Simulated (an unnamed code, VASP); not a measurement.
One calculation of Cl, two programs

```
CELL_PARAMETERS angstrom
10.00000 0.00000 0.00000
0.00000 10.50000 0.00000
0.00000 0.00000 11.00000
ATOMIC_POSITIONS crystal
Cl 0.50000 0.50000 0.40955
Cl 0.50000 0.50000 0.59045
```

Alike in both runs: task relaxation of the atoms; functional LDA; k mesh 1 × 1 × 1; occupations gaussian, width 0.01 eV; no spin polarisation.

```csv
,VASP,unnamed code
version,VASP 6.6.1,unnamed code
potentials or method,"VASP PAW LDA potentials, release 64 (Cl)","scalar-relativistic, plane waves, PAW"
plane-wave cutoff (eV),450,420
valence electrons in the cell,14,14
```

```csv
,VASP,unnamed code,unnamed code less VASP
"gap on the k mesh at the Fermi level, each at its own relaxed structure (eV)",3.08,2.99,-0.088
```

The unnamed code warns that its potentials were made for another functional, while VASP's fit it. LDA's correlation is that of Perdew and Zunger in VASP and of Perdew and Wang (1992) in the unnamed code. The unnamed code's warnings: stress scf threshold loose, xc potential rough in thin density.

How long it took:

- unnamed code: 2.7 s of wall time on 2 threads of an Intel Xeon at 2.3 GHz, started by `dft run input.yaml --threads 2 --pin off --max-ram 6144MiB --backend cpu --events-out ev --progress --plain --runs-dir out`.

Each run was timed once on a shared host, so it is rough. The unnamed code's time covers its whole relaxation, of 3 steps. The unnamed code was a development build.
